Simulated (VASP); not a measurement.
# AlGe4As (an interface model) in VASP: notebook, part 2 of 2

VASP 6.6.1. The steps go on from the part before.

### Step 3. Single point, PBEsol

Contents of INCAR:

```
  ALGO = Normal
  EDIFF = 1E-6
  ENCUT = 520
  GGA = PS
  ISIF = 2
  ISMEAR = -1
  LASPH = True
  LCHARG = False
  LREAL = False
  LWAVE = False
  NBANDS = 76
  NELM = 60
  PREC = Accurate
  SIGMA = 0.05
```

Contents of KPOINTS:

```
k-points
0
Gamma
  4 3 1
```

Contents of POSCAR:

```
AlGe4As
1.0
    2.8370490000     -2.8370490000      0.0000000000
    0.0000000000      0.0000000000      5.6740990000
   -8.5137620000     -8.5137620000      0.0000000000
Al Ge As
2 8 2
Direct
    0.0008020000      0.9946650000      0.6678840000
    0.5057050000      0.5210950000      0.8314600000
    0.9813830000      0.9967840000      0.9987660000
    0.0138180000      0.2520170000      0.4954810000
    0.0058270000      0.0013740000      0.3390060000
    0.9936900000      0.2502870000      0.1633030000
    0.5098160000      0.4952210000      0.5034030000
    0.5163810000      0.7715890000      0.3302590000
    0.5006230000      0.4940570000      0.1670350000
    0.4688020000      0.7601580000      0.9992390000
    0.0082320000      0.2515320000      0.8412160000
    0.5033260000      0.7373560000      0.6732390000
```

Potentials or basis: VASP PAW PBE potentials, release 64 (Al, Ge_d, As).

Run with:

```
cat potpaw_PBE.64/Al/POTCAR potpaw_PBE.64/Ge_d/POTCAR potpaw_PBE.64/As/POTCAR > POTCAR
mpirun -np 1 vasp_std > vasp.out
```

OUTCAR:

```text
EDIFF = 1E-6
   ENCUT = 520
   GGA = PS
   ISIF = 2
   ISMEAR = -1
   LASPH = True
   LREAL = False
   NELM = 60
   PREC = Accurate

 ion  position               nearest neighbor table
   1  0.001  0.995  0.668-  12 2.47  12 2.49   4 2.54  11 2.55
   2  0.506  0.521  0.831-  12 2.27  10 2.44  11 2.52  11 2.53
   3  0.981  0.997  0.999-  10 2.37  11 2.39   6 2.45  10 2.46
   4  0.014  0.252  0.495-   5 2.36   7 2.42   7 2.45   1 2.54
   5  0.006  0.001  0.339-   8 2.36   4 2.36   8 2.43   6 2.54
   6  0.994  0.250  0.163-   9 2.41   3 2.45   9 2.46   5 2.54
   7  0.510  0.495  0.503-   4 2.42   4 2.45  12 2.46   8 2.61
   8  0.516  0.772  0.330-   5 2.36   5 2.43   9 2.52   7 2.61
   9  0.501  0.494  0.167-   6 2.41   6 2.46   8 2.52  10 2.53
  10  0.469  0.760  0.999-   3 2.37   2 2.44   3 2.46   9 2.53
  11  0.008  0.252  0.841-   3 2.39   2 2.52   2 2.53   1 2.55
  12  0.503  0.737  0.673-   2 2.27   7 2.46   1 2.47   1 2.49

  LATTYP: Found a simple orthorhombic cell.
 ALAT       =     4.0121931729
 B/A-ratio  =     1.4142138116
 C/A-ratio  =     3.0009217324

  Lattice vectors:

 A1 = (   2.8370490000,  -2.8370490000,   0.0000000000)
 A2 = (   0.0000000000,   0.0000000000,   5.6740990000)
 A3 = (  -8.5137620000,  -8.5137620000,   0.0000000000)

Analysis of symmetry for initial positions (statically):
=====================================================================
 Subroutine PRICEL returns:
 Original cell was already a primitive cell.

 Routine SETGRP: Setting up the symmetry group for a
 simple orthorhombic supercell.

 Subroutine GETGRP returns: Found  1 space group operations
 (whereof  1 operations were pure point group operations)
 out of a pool of  8 trial point group operations.

The static configuration has the point symmetry C_1 .

Analysis of symmetry for dynamics (positions and initial velocities):
=====================================================================
 Subroutine PRICEL returns:
 Original cell was already a primitive cell.

 Routine SETGRP: Setting up the symmetry group for a
 simple orthorhombic supercell.

 Subroutine GETGRP returns: Found  1 space group operations
 (whereof  1 operations were pure point group operations)
 out of a pool of  8 trial point group operations.

The dynamic configuration has the point symmetry C_1 .

 Subroutine INISYM returns: Found  1 space group operations
 (whereof  1 operations are pure point group operations),
 and found     1 'primitive' translations

----------------------------------------------------------------------------------------

                                     Primitive cell

  volume of cell :     274.1039

  direct lattice vectors                    reciprocal lattice vectors
     2.837049000 -2.837049000  0.000000000     0.176239466 -0.176239466  0.000000000
     0.000000000  0.000000000  5.674099000     0.000000000  0.000000000  0.176239435
    -8.513762000 -8.513762000  0.000000000    -0.058728445 -0.058728445  0.000000000

  length of vectors
     4.012193173  5.674099000 12.040277687     0.249240243  0.176239435  0.083054563

[... 62 lines left out ...]
  0.250000 -0.333333  0.000000      2.000000
  0.500000  0.333333  0.000000      2.000000
   k-points           NKPTS =      7   k-points in BZ     NKDIM =      7   number of bands    NBANDS=     76
   number of dos      NEDOS =    301   number of ions     NIONS =     12
   total plane-waves  NPLWV = 113400
   dimension x,y,z NGX =    30 NGY =   42 NGZ =   90
   dimension x,y,z NGXF=    60 NGYF=   84 NGZF=  180
   ions per type =               2   8   2
   NGX,Y,Z   is equivalent  to a cutoff of  12.43, 12.31, 12.43 a.u.
   NGXF,Y,Z  is equivalent  to a cutoff of  24.86, 24.61, 24.85 a.u.
 SYSTEM =  unknown system
   PREC   = accura    normal or accurate (medium, high low for compatibility)
   ISTART =      0    job   : 0-new  1-cont  2-samecut
   ICHARG =      2    charge: 1-file 2-atom 10-const
   ISPIN  =      1    spin polarized calculation?
   LNONCOLLINEAR =      F non collinear calculations
   LSORBIT =      F    spin-orbit coupling
   LASPH  =      T    aspherical Exc in radial PAW
   ENCUT  =  520.0 eV  38.22 Ry    6.18 a.u.   7.46 10.55 22.39*2*pi/ulx,y,z
   NELM   =     60;   NELMIN=  2; NELMDL= -5     # of ELM steps
   EDIFF  = 0.1E-05   stopping-criterion for ELM
   LREAL  =      F    real-space projection
   EDIFFG = 0.1E-04   stopping-criterion for IOM
   NSW    =      0    number of steps for IOM
   IBRION =     -1    ionic relax: 0-MD 1-quasi-New 2-CG
   NFREE  =      0    steps in history (QN), initial steepest desc. (CG)
   ISIF   =      2    stress and relaxation
   ISYM   =      2    0-nonsym 1-usesym 2-fastsym
   POTIM  = 0.5000    time-step for ionic-motion
   TEBEG  =    0.0;   TEEND  =   0.0 temperature during run
   PSTRESS=    0.0 pullay stress
   NELECT =     128.0000    total number of electrons
   NUPDOWN=      -1.0000    fix difference up-down
   EMIN   =  10.00;   EMAX   =-10.00  energy-range for DOS
   EFERMI =   0.00;   METHOD = LEGACY
   ISMEAR =    -1;   SIGMA  =   0.05  broadening in eV -4-tet -1-fermi 0-gaus
   EFERMI_NEDOS =   21; number of points for ismear=-14 and -15
   IALGO  =     38    algorithm
   IMIX   =      4    mixing-type and parameters
     AMIX     =   0.40;   BMIX     =  1.00
     AMIX_MAG =   1.60;   BMIX_MAG =  1.00
  volume/ion in A,a.u.               =      22.84       154.15
  Fermi-wavevector in a.u.,A,eV,Ry     =   1.270105  2.400151 21.948477  1.613168
  Thomas-Fermi vector in A             =   2.403111
   LORBIT       =      0    0 simple, 1 ext, 2 COOP (PROOUT), +10 PAW based schemes
   GGA     = PS    functional components
   LHFCALC =     F    Hartree Fock is set to
   AEXX    =    0.0000 exact exchange contribution
   IVDW    =     0    specifies the selected vdW correction
   LEPSILON=     F    determine dielectric tensor
   LRPA    =     F    only Hartree local field effects (RPA)
 non-spin polarized calculation
  energy-cutoff  :      520.00
  volume of cell :      274.10
 maximum number of plane-waves:      7427
 NGX is ok and might be reduce to    30
   NGX = 15   NGY = 21   NGZ = 45

 number of electron     127.9999974 magnetization

 Free energy of the ion-electron system (eV)
  ---------------------------------------------------
  ext. energy  EPLUGINS =         0.00000000
  ---------------------------------------------------
  free energy    TOTEN  =       -57.54834886 eV

  energy without entropy =      -57.53571296  energy(sigma->0) =      -57.54203091

 E-fermi :   4.8615     XC(G=0):  -9.7705

 val. band max:        4.8156608710   @ k =   0.0000   0.0000   0.0000
 cond. band min:       4.9563476415   @ k =   0.0000   0.3333   0.0000
 fundamental gap:      0.1406867705
 Fermi energy:         4.8614811693

 k-point     1 :       0.0000    0.0000    0.0000
  band No.  band energies     occupation
      1     -20.1035      2.00000
      2     -20.0944      2.00000
      3     -20.0801      2.00000
      4     -20.0684      2.00000
      5     -20.0569      2.00000
      6     -20.0497      2.00000
[... 542 lines left out ...]
     75       8.8104      0.00000
     76       8.8995      0.00000

------------------------ aborting loop because EDIFF is reached ----------------------------------------

  FORCE on cell =-STRESS in cart. coord.  units (eV):
  Direction    XX          YY          ZZ          XY          YZ          ZX
  --------------------------------------------------------------------------------------
  -------------------------------------------------------------------------------------
  Total        4.1176635      3.6316734     -0.7709983      1.0832215      0.0809573      0.1395181
  in kB       24.0683429     21.2276598     -4.5065976      6.3315876      0.4732070      0.8155035
  external PRESSURE =      13.5964684 kB  Pullay stress =       0.0000000 kB

 VOLUME and BASIS-vectors are now :
 -----------------------------------------------------------------------------
  energy-cutoff  :      520.00
  volume of cell :      274.10
      direct lattice vectors                 reciprocal lattice vectors
     2.837049000 -2.837049000  0.000000000     0.176239466 -0.176239466  0.000000000
     0.000000000  0.000000000  5.674099000     0.000000000  0.000000000  0.176239435
    -8.513762000 -8.513762000  0.000000000    -0.058728445 -0.058728445  0.000000000

 POSITION                                       TOTAL-FORCE (eV/Angst)
 -----------------------------------------------------------------------------------
     -5.68393     -5.68848      5.64383         0.038712     -0.100094      0.502256
     -5.64414     -8.51356      2.95674        -1.085368     -1.158152     -1.649714
     -5.71902    -11.28749      5.65585        -0.856076     -0.172290      0.219019
     -4.17920     -4.25761      1.42997        -1.099790     -0.812975     -0.053916
     -2.86968     -2.90275      0.00780         1.238003      0.570879      0.568163
      1.42882     -4.20947      1.42015        -0.132670     -0.545012     -0.239544
     -2.83948     -5.73223      2.80993         0.771601      0.539402      0.553675
     -1.34675     -4.27674      4.37807        -0.850415     -0.030179     -1.372381
     -0.00180     -2.84239      2.80333        -0.143170      0.273062      0.768669
     -7.17727     -9.83730      4.31321         0.339695     -0.586914     -0.576947
     -7.13856     -7.18527      1.42722         0.698207      0.841015      0.356566
     -4.30384     -7.15976      4.18383         1.081270      1.181259      0.924155
 -----------------------------------------------------------------------------------
    total drift:                               -0.000572     -0.000081     -0.002123

  FREE ENERGIE OF THE ION-ELECTRON SYSTEM (eV)
  ---------------------------------------------------
  free  energy   TOTEN  =       -57.5483488646 eV

  energy  without entropy=      -57.5357129646  energy(sigma->0) =      -57.54203091
```

It took 3 min on 1 thread of Oxide Virtual Turin-like, shared host; peak memory 0.35 GiB.

Results:

```
Free energy            : -57.5483 eV
Pressure               : 1.4 GPa
Largest force          : 2.289 eV/Å
Band gap on the k mesh : 0.14 eV (least direct gap 0.23 eV)
```

Forces in eV/Å, atoms in the order of the input:
```
Al   0.039 -0.100  0.502
Al  -1.085 -1.158 -1.650
Ge  -0.856 -0.172  0.219
Ge  -1.100 -0.813 -0.054
Ge   1.238  0.571  0.568
Ge  -0.133 -0.545 -0.240
Ge   0.772  0.539  0.554
Ge  -0.850 -0.030 -1.372
Ge  -0.143  0.273  0.769
Ge   0.340 -0.587 -0.577
As   0.698  0.841  0.357
As   1.081  1.181  0.924
```

Stress tensor (GPa, compression positive):
```
 2.41  0.63  0.08
 0.63  2.12  0.05
 0.08  0.05 -0.45
```

Caveat: the k points lie up to 0.52 Å⁻¹ apart; semilocal functionals underestimate gaps, and a narrow one can read as zero; the PAW data sets were made with another functional, which shifts forces and pressure a little.
